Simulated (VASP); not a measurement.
Wanted: the native input for a VASP 6.6.1 run.

| Item | Value |
| --- | --- |
| Task | relaxation of cell and atoms |
| Functional | PBE |
| Potentials or basis | VASP PAW PBE potentials, release 64 (Tm_3, I), 4f in core |
| Cutoff | 500 eV |
| k mesh | 3 × 3 × 3 |
| Occupations | gaussian, width 0.2 eV |
| Spin | no spin polarisation |
| Dipole correction | no |
| Further INCAR settings | ALGO = Normal; EDIFF = 1e-07; IBRION = 2; EDIFFG = -0.08; NSW = 36; ISIF = 3 |

The structure of TmI4 lies in POSCAR:

```
TmI4
1.0
    6.0352215900      0.0000000000      0.0000000000
   -3.0176108000      5.2266552200      0.0000000000
    0.0000000000      0.0000000000      6.6354342000
Tm I
1 4
Direct
    0.0000000000      0.0000000000      0.0000000000
    0.3333333300      0.6666666700      0.2785433000
    0.6666666700      0.3333333300      0.2785433000
    0.6666666700      0.3333333300      0.7214567000
    0.3333333300      0.6666666700      0.7214567000
```

The cell was generated, and may not be a known phase.

The input as run:

INCAR

```
ALGO = Normal
EDIFF = 1E-7
EDIFFG = -0.08
ENCUT = 500
GGA = PE
GGA_COMPAT = False
IBRION = 2
ISIF = 3
ISMEAR = 0
LASPH = True
LCHARG = False
LMAXMIX = 6
LREAL = False
LWAVE = False
NELM = 200
NELMIN = 4
NSW = 36
PREC = Accurate
SIGMA = 0.2
```

KPOINTS

```
k-points
0
Gamma
  3 3 3
```

Potentials or basis: VASP PAW PBE potentials, release 64 (Tm_3, I), 4f in core.

Run with:

```bash
$ cat potpaw_PBE.64/Tm_3/POTCAR potpaw_PBE.64/I/POTCAR > POTCAR
$ mpirun -np 1 vasp_std > vasp.out
```

Results of the run:

```
Relaxed volume                        : 43.59 Å³/atom
Relaxed cell                          : a = 5.564 Å, b = 5.564 Å, c = 8.128 Å, α = 90.00°, β = 90.00°, γ = 120.00°
Space group after relaxing (to 0.1 Å) : P6/mmm (No. 191)
Energy gained by relaxing             : 342.5 meV/atom
Ionic steps                           : 10
Pressure after relaxing               : -0.1 GPa
Largest force after relaxing          : 0.026 eV/Å
Band gap on the k mesh                : zero (an odd number of electrons rules out a gap without spin polarisation)
```

Caveat: the k points lie up to 0.43 Å⁻¹ apart in the final cell, too coarse for converged energies and pressures of a metal; a cell axis changed by over 15 % at a fixed basis, so the end point is rough; spin-orbit coupling is left out, which moves the levels of the heavy elements; this functional lacks dispersion, which binds layers or chains, so the pressure and a relaxed spacing across them are unreliable; the 4f electrons are frozen in the core, so they carry no moment and show no levels; an odd number of electrons without spin polarisation forces a metal; a magnetic or distorted state may lie lower; the run has no spin polarisation.

It took 2.9 min on 1 thread of Intel(R) Xeon(R) 6975P-C (Granite Rapids), on a shared host, peak memory 0.34 GiB.
